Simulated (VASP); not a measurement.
Here is a VASP 6.6.1 calculation.

Contents of INCAR:

```
PREC = Accurate ; ENCUT = 520
EDIFF = 1E-6 ; ISMEAR = -1
SIGMA = 0.05 ; LREAL = F
LASPH = T ; NELM = 80
ALGO = Normal ; ISIF = 2
LWAVE = F ; LCHARG = F
GGA = PS ; NBANDS = 46
```

File KPOINTS:

```
Automatic mesh
0
Gamma
  6 6 6
```

The input POSCAR:

```
CdSe
1.0
    0.0130508526      5.6448773967      5.6468403690
    5.6324139474      0.0253610346      5.6344026365
    2.8291263646      2.8289520642     -0.0000915837
Cd Se
4 4
Direct
   -0.0025524566     -0.0021463016     -0.0027437677
   -0.0025337686      0.4978435541     -0.0027605642
    0.4974703039     -0.0021596978     -0.0027470366
    0.4974468598      0.4978497568     -0.0027453433
    0.2565720060      0.2479221095      0.4598102426
    0.2383405685      0.7478648466      0.4781510761
    0.7565607412      0.2478451726      0.5163320170
    0.7383412202      0.7477709494      0.5347077823
```

Potentials or basis: VASP PAW PBE potentials, release 64 (Cd, Se).

The run is started by

```console
$ cat potpaw_PBE.64/Cd/POTCAR potpaw_PBE.64/Se/POTCAR > POTCAR
$ mpirun -np 1 vasp_std > vasp.out
```

(1) Estimate the band gap on the k mesh.

(2) Estimate the pressure.

Results:

(1) 0.21 eV.

(2) 0.5 GPa.

Caveat: semilocal functionals underestimate gaps, and a narrow one can read as zero; the PAW data sets were made with another functional, which shifts forces and pressure a little.

Cost: the PBEsol single point behind this (8 atoms in its input) took 19 min (wall time) on one MPI rank of virtual AMD Turin. The host was shared with other jobs.
